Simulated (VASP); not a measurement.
# Pb (Pm-3m) in VASP: notebook

Runs on Pb. Level: LDA. Tasks: single point, relaxation of cell and atoms.

All numbers are computed with VASP 6.6.1; they aren't measurements. Logs are shortened: lines on timing, memory, paths and dates and some standing lists are left out, and cuts for length are marked.

## Step 1: The cell of the first run

It takes space group Pm-3m (No. 221, cubic). Conventional cell: a = 3.163 Å, b = 3.163 Å, c = 3.163 Å, α = 90.00°, β = 90.00°, γ = 90.00°. Pb (site symmetry m-3m) has 6 Pb at 3.16 Å within 4.2 Å.

This isn't the form of Pb at room conditions, which is fcc.

## Step 2: Single point, LDA

Contents of INCAR:

```
SYSTEM = Pb
PREC = Accurate
ENCUT = 500
EDIFF = 1E-6
ISMEAR = -1
SIGMA = 0.05
LREAL = .False.
LASPH = .True.
NELM = 120
ALGO = Normal
ISIF = 2
LWAVE = .False.
LCHARG = .True.
LELF = .True.
LVHAR = .True.
NBANDS = 13
GGA_COMPAT = .False.
```

Contents of KPOINTS:

```
Automatic mesh
0
Gamma
  12 12 12
  0 0 0
```

Contents of POSCAR:

```
Pb
1.0
    3.1627006885      0.0000000000      0.0000000000
    0.0000000000      3.1627006885      0.0000000000
    0.0000000000      0.0000000000      3.1627006885
Pb
1
Direct
    0.0000000000      0.0000000000      0.0000000000
```

Potentials or basis: VASP PAW LDA potentials, release 64 (Pb_d).

The run is started by

```bash
> cat potpaw_LDA.64/Pb_d/POTCAR > POTCAR
> mpirun -np 1 vasp_std > vasp.out
```

OUTCAR:

```text
SYSTEM = Pb
   PREC = Accurate
   ENCUT = 500
   EDIFF = 1E-6
   ISMEAR = -1
   LREAL = .False.
   LASPH = .True.
   NELM = 120
   ISIF = 2

 ion  position               nearest neighbor table
   1  0.000  0.000  0.000-

  LATTYP: Found a simple cubic cell.
 ALAT       =     3.1627006885

  Lattice vectors:

 A1 = (   3.1627006885,   0.0000000000,   0.0000000000)
 A2 = (   0.0000000000,   3.1627006885,   0.0000000000)
 A3 = (   0.0000000000,   0.0000000000,   3.1627006885)

Analysis of symmetry for initial positions (statically):
=====================================================================
 Subroutine PRICEL returns:
 Original cell was already a primitive cell.

 Routine SETGRP: Setting up the symmetry group for a
 simple cubic supercell.

 Subroutine GETGRP returns: Found 48 space group operations
 (whereof 48 operations were pure point group operations)
 out of a pool of 48 trial point group operations.

The static configuration has the point symmetry O_h .

Analysis of symmetry for dynamics (positions and initial velocities):
=====================================================================
 Subroutine PRICEL returns:
 Original cell was already a primitive cell.

 Routine SETGRP: Setting up the symmetry group for a
 simple cubic supercell.

 Subroutine GETGRP returns: Found 48 space group operations
 (whereof 48 operations were pure point group operations)
 out of a pool of 48 trial point group operations.

The dynamic configuration has the point symmetry O_h .

 Subroutine INISYM returns: Found 48 space group operations
 (whereof 48 operations are pure point group operations),
 and found     1 'primitive' translations

----------------------------------------------------------------------------------------

                                     Primitive cell

  volume of cell :      31.6355

  direct lattice vectors                    reciprocal lattice vectors
     3.162700689  0.000000000  0.000000000     0.316185469  0.000000000  0.000000000
     0.000000000  3.162700689  0.000000000     0.000000000  0.316185469  0.000000000
     0.000000000  0.000000000  3.162700689     0.000000000  0.000000000  0.316185469

  length of vectors
     3.162700689  3.162700689  3.162700689     0.316185469  0.316185469  0.316185469

  position of ions in fractional coordinates (direct lattice)
     0.000000000  0.000000000  0.000000000

  ion indices of the primitive-cell ions
   primitive index   ion index
                 1           1

----------------------------------------------------------------------------------------

 KPOINTS: Automatic mesh

Automatic generation of k-mesh.
 Grid dimensions read from file:
 generate k-points for:   12   12   12

 Generating k-lattice:

  Cartesian coordinates                     Fractional coordinates (reciprocal lattice)
     0.026348789  0.000000000  0.000000000     0.083333333  0.000000000  0.000000000
     0.000000000  0.026348789  0.000000000     0.000000000  0.083333333  0.000000000
     0.000000000  0.000000000  0.026348789     0.000000000  0.000000000  0.083333333

  Length of vectors
     0.026348789  0.026348789  0.026348789

  Shift w.r.t. Gamma in fractional coordinates (k-lattice)
     0.000000000  0.000000000  0.000000000

 Subroutine IBZKPT returns following result:
 ===========================================

 Found     84 irreducible k-points:

 Following reciprocal coordinates:
            Coordinates               Weight
  0.000000  0.000000  0.000000      1.000000
  0.083333  0.000000  0.000000      6.000000
  0.166667  0.000000  0.000000      6.000000
  0.250000  0.000000  0.000000      6.000000
  0.333333  0.000000  0.000000      6.000000
  0.416667  0.000000  0.000000      6.000000
[... 16 lines left out ...]
  0.333333  0.333333  0.000000     12.000000
  0.416667  0.333333  0.000000     24.000000
 [... further k-points ...]
   k-points           NKPTS =     84   k-points in BZ     NKDIM =     84   number of bands    NBANDS=     13
   number of dos      NEDOS =    301   number of ions     NIONS =      1
   total plane-waves  NPLWV =  13824
   dimension x,y,z NGX =    24 NGY =   24 NGZ =   24
   dimension x,y,z NGXF=    48 NGYF=   48 NGZF=   48
   ions per type =               1
   NGX,Y,Z   is equivalent  to a cutoff of  12.62, 12.62, 12.62 a.u.
   NGXF,Y,Z  is equivalent  to a cutoff of  25.23, 25.23, 25.23 a.u.
 SYSTEM =  Pb
   PREC   = accura    normal or accurate (medium, high low for compatibility)
   ISTART =      0    job   : 0-new  1-cont  2-samecut
   ICHARG =      2    charge: 1-file 2-atom 10-const
   ISPIN  =      1    spin polarized calculation?
   LNONCOLLINEAR =      F non collinear calculations
   LSORBIT =      F    spin-orbit coupling
   LASPH  =      T    aspherical Exc in radial PAW
   ENCUT  =  500.0 eV  36.75 Ry    6.06 a.u.   5.77  5.77  5.77*2*pi/ulx,y,z
   NELM   =    120;   NELMIN=  2; NELMDL= -5     # of ELM steps
   EDIFF  = 0.1E-05   stopping-criterion for ELM
   LREAL  =      F    real-space projection
   EDIFFG = 0.1E-04   stopping-criterion for IOM
   NSW    =      0    number of steps for IOM
   IBRION =     -1    ionic relax: 0-MD 1-quasi-New 2-CG
   NFREE  =      0    steps in history (QN), initial steepest desc. (CG)
   ISIF   =      2    stress and relaxation
   ISYM   =      2    0-nonsym 1-usesym 2-fastsym
   POTIM  = 0.5000    time-step for ionic-motion
   TEBEG  =    0.0;   TEEND  =   0.0 temperature during run
   PSTRESS=    0.0 pullay stress
   NELECT =      14.0000    total number of electrons
   NUPDOWN=      -1.0000    fix difference up-down
   EMIN   =  10.00;   EMAX   =-10.00  energy-range for DOS
   EFERMI =   0.00;   METHOD = LEGACY
   ISMEAR =    -1;   SIGMA  =   0.05  broadening in eV -4-tet -1-fermi 0-gaus
   EFERMI_NEDOS =   21; number of points for ismear=-14 and -15
   IALGO  =     38    algorithm
   IMIX   =      4    mixing-type and parameters
     AMIX     =   0.40;   BMIX     =  1.00
     AMIX_MAG =   1.60;   BMIX_MAG =  1.00
  volume/ion in A,a.u.               =      31.64       213.49
  Fermi-wavevector in a.u.,A,eV,Ry     =   1.247554  2.357536 21.175991  1.556391
  Thomas-Fermi vector in A             =   2.381681
   LORBIT       =      0    0 simple, 1 ext, 2 COOP (PROOUT), +10 PAW based schemes
   GGA     = CA    functional components
   LHFCALC =     F    Hartree Fock is set to
   AEXX    =    0.0000 exact exchange contribution
   IVDW    =     0    specifies the selected vdW correction
   LEPSILON=     F    determine dielectric tensor
   LRPA    =     F    only Hartree local field effects (RPA)
 non-spin polarized calculation
  energy-cutoff  :      500.00
  volume of cell :       31.64
 maximum number of plane-waves:       840
 NGX is ok and might be reduce to    24

 number of electron      13.9999998 magnetization

 Free energy of the ion-electron system (eV)
  ---------------------------------------------------
  ext. energy  EPLUGINS =         0.00000000
  ---------------------------------------------------
  free energy    TOTEN  =        -4.06826761 eV

  energy without entropy =       -4.06149025  energy(sigma->0) =       -4.06487893

 E-fermi :   6.3394     XC(G=0): -10.1499

 val. band max:        6.3316113872   @ k =   0.4167   0.3333   0.0833
 cond. band min:       6.3848115522   @ k =   0.2500   0.1667   0.0000
 fundamental gap:      0.0532001650
 Fermi energy:         6.3393975423

 k-point     1 :       0.0000    0.0000    0.0000
  band No.  band energies     occupation
      1     -10.9559      2.00000
      2     -10.9559      2.00000
      3     -10.2571      2.00000
      4     -10.2571      2.00000
      5     -10.2571      2.00000
      6      -5.3153      2.00000
      7      11.4293      0.00000
      8      11.4293      0.00000
      9      11.4293      0.00000
     10      14.6546      0.00000
     11      16.0101      0.00000
     12      16.0101      0.00000
     13      24.6162      0.00000

 k-point     2 :       0.0833    0.0000    0.0000
  band No.  band energies     occupation
      1     -10.9533      2.00000
      2     -10.9215      2.00000
      3     -10.2699      2.00000
      4     -10.2699      2.00000
      5     -10.2560      2.00000
      6      -5.2111      2.00000
      7      10.1610      0.00000
      8      11.5521      0.00000
      9      11.5521      0.00000
     10      15.0643      0.00000
     11      16.0600      0.00000
     12      17.0798      0.00000
     13      24.0089      0.00000

 k-point     3 :       0.1667    0.0000    0.0000
  band No.  band energies     occupation
      1     -10.9463      2.00000
      2     -10.8283      2.00000
      3     -10.3050      2.00000
      4     -10.3050      2.00000
      5     -10.2531      2.00000
      6      -4.8984      2.00000
      7       8.0440      0.00000
      8      11.9071      0.00000
      9      11.9071      0.00000
     10      15.3821      0.00000
     11      16.2101      0.00000
     12      19.5137      0.00000
     13      22.7887      0.00000
[... 305 lines left out ...]
 k-point    23 :       0.3333    0.3333    0.0000
  band No.  band energies     occupation
      1     -10.7487      2.00000
      2     -10.5896      2.00000
      3     -10.3850      2.00000
      4     -10.3812      2.00000
      5     -10.2967      2.00000
      6      -2.1569      2.00000
      7       5.5142      2.00000
      8       5.7457      1.99999
      9      12.8962      0.00000
     10      14.8798      0.00000
     11      17.6721      0.00000
     12      20.3861      0.00000
     13      22.0380      0.00000

 k-point    24 :       0.4167    0.3333    0.0000
  band No.  band energies     occupation
      1     -10.7287      2.00000
      2     -10.6345      2.00000
      3     -10.4161      2.00000
      4     -10.3791      2.00000
      5     -10.2046      2.00000
      6      -1.4743      2.00000
      7       4.1688      2.00000
      8       6.2206      1.83004
      9      11.7644      0.00000
     10      15.5141      0.00000
     11      18.2412      0.00000
     12      19.7898      0.00000
     13      21.3937      0.00000

 [... further k-points ...]

------------------------ aborting loop because EDIFF is reached ----------------------------------------

  FORCE on cell =-STRESS in cart. coord.  units (eV):
  Direction    XX          YY          ZZ          XY          YZ          ZX
  --------------------------------------------------------------------------------------
  -------------------------------------------------------------------------------------
  Total       -0.1003976     -0.1003976     -0.1003976      0.0000000     -0.0000000     -0.0000000
  in kB       -5.0846316     -5.0846316     -5.0846316      0.0000000     -0.0000000     -0.0000000
  external PRESSURE =      -5.0846316 kB  Pullay stress =       0.0000000 kB

 VOLUME and BASIS-vectors are now :
 -----------------------------------------------------------------------------
  energy-cutoff  :      500.00
  volume of cell :       31.64
      direct lattice vectors                 reciprocal lattice vectors
     3.162700689  0.000000000  0.000000000     0.316185469  0.000000000  0.000000000
     0.000000000  3.162700689  0.000000000     0.000000000  0.316185469  0.000000000
     0.000000000  0.000000000  3.162700689     0.000000000  0.000000000  0.316185469

 POSITION                                       TOTAL-FORCE (eV/Angst)
 -----------------------------------------------------------------------------------
      0.00000      0.00000      0.00000         0.000000      0.000000      0.000000
 -----------------------------------------------------------------------------------
    total drift:                                0.000000     -0.000000      0.000000

  FREE ENERGIE OF THE ION-ELECTRON SYSTEM (eV)
  ---------------------------------------------------
  free  energy   TOTEN  =        -4.0682676069 eV

  energy  without entropy=       -4.0614902472  energy(sigma->0) =       -4.06487893
```

Wall time 11 s (1 thread of Intel Xeon 8481C, shared host); peak memory 0.15 GiB.

What came out:

```yaml
Free_energy: -4.0683 eV
Pressure: -0.5 GPa
Band_gap_on_the_k_mesh: zero (bands 7 and 8 overlap by 7.09 eV)
```

Levels at points of the mesh, in eV from the Fermi level:
| k point | band 4 | band 5 | band 6 | band 7 | band 8 | band 9 | band 10 | band 11 |
| --- | --- | --- | --- | --- | --- | --- | --- | --- |
| (0.00, 0.00, 0.00) | -16.60 | -16.60 | -11.65 | 5.09 | 5.09 | 5.09 | 8.32 | 9.67 |
| (0.50, 0.00, 0.00) | -16.78 | -16.58 | -8.99 | -4.28 | 7.58 | 7.58 | 10.88 | 11.06 |
| (0.50, 0.50, 0.00) | -16.76 | -16.38 | -6.42 | -2.00 | -2.00 | 3.53 | 10.38 | 13.10 |
| (0.50, 0.50, 0.50) | -16.37 | -16.37 | -3.76 | 0.20 | 0.20 | 0.20 | 6.58 | 6.58 |

Caveat: spin-orbit coupling is left out, which moves the levels of the heavy elements.

## Step 3: Relaxation of cell and atoms, LDA, target pressure -0.6 GPa, at which the enthalpy is minimised

Contents of INCAR:

```
SYSTEM = Pb
ALGO     = Normal         ! electronic algorithm
EDIFF    = 1E-7           ! SCF threshold, eV
EDIFFG   = -0.005         ! ionic threshold
ENCUT    = 500            ! plane-wave cutoff, eV
GGA_COMPAT= .FALSE.      
IBRION   = 2              ! ionic algorithm
ISIF     = 3              ! what is computed and relaxed
ISMEAR   = -1             ! smearing method
LASPH    = .TRUE.         ! aspherical terms in the spheres
LCHARG   = .FALSE.        ! write CHGCAR
LREAL    = .FALSE.        ! projectors in reciprocal space
LWAVE    = .FALSE.        ! write WAVECAR
NELM     = 120            ! most SCF steps
NELMIN   = 4            
NSW      = 32             ! ionic steps
PREC     = Accurate       ! precision mode
PSTRESS  = -6.0         
SIGMA    = 0.05           ! smearing width, eV
```

Contents of KPOINTS:

```
k-points
0
G
  12 12 12
  0 0 0
```

POSCAR is that of step 2.

Potentials or basis: VASP PAW LDA potentials, release 64 (Pb_d).

The run is started by

```bash
> cat potpaw_LDA.64/Pb_d/POTCAR > POTCAR
> mpirun -np 1 vasp_std > vasp.out
```

Wall time 15 s (1 thread of Intel Xeon (Emerald Rapids), shared host); peak memory 0.15 GiB.

The run converged. Its results:

```yaml
Free_energy: -4.0680 eV
Relaxed_volume: 31.70 Å³/atom
Relaxed_cell: a = 3.165 Å, b = 3.165 Å, c = 3.165 Å, α = 90.00°, β = 90.00°, γ = 90.00°
Space_group_after_relaxing_to_0.1_Å: Pm-3m (No. 221)
Energy_change_on_relaxing_the_run_minimises_the_enthalpy: +0.2 meV/atom
Ionic_steps: 2
Pressure_after_relaxing: -0.6 GPa
Band_gap_on_the_k_mesh: zero (bands 7 and 8 overlap by 7.08 eV)
```

The path:
| step | energy change (eV) | largest force (eV/Å) | pressure (GPa) | volume (Å³) |
| --- | --- | --- | --- | --- |
| 1 | 0.0000 | 0.0000 | -0.53 | 31.64 |
| 2 | 0.0002 | 0.0000 | -0.62 | 31.70 |

Final structure:
```
Pb
1.0
     3.16477    0.00000    0.00000
     0.00000    3.16477    0.00000
     0.00000    0.00000    3.16477
Pb
1
Direct
  0.00000 0.00000 0.00000
```

Levels at points of the mesh, in eV from the Fermi level:
| k point | band 3 | band 4 | band 5 | band 6 | band 7 | band 8 | band 9 | band 10 | band 11 |
| --- | --- | --- | --- | --- | --- | --- | --- | --- | --- |
| (0.00, 0.00, 0.00) | -16.60 | -16.60 | -16.60 | -11.64 | 5.08 | 5.08 | 5.08 | 8.30 | 9.66 |
| (0.50, 0.00, 0.00) | -16.78 | -16.78 | -16.58 | -8.99 | -4.27 | 7.56 | 7.56 | 10.87 | 11.06 |
| (0.50, 0.50, 0.00) | -16.76 | -16.76 | -16.38 | -6.42 | -2.00 | -2.00 | 3.53 | 10.36 | 13.09 |
| (0.50, 0.50, 0.50) | -17.01 | -16.37 | -16.37 | -3.77 | 0.20 | 0.20 | 0.20 | 6.57 | 6.57 |

Caveat: the cell is relaxed towards a set pressure, so the run minimises the enthalpy, not the energy; spin-orbit coupling is left out, which moves the levels of the heavy elements.

The gap in the log of VASP goes by the Fermi energy; the results here count the filled bands.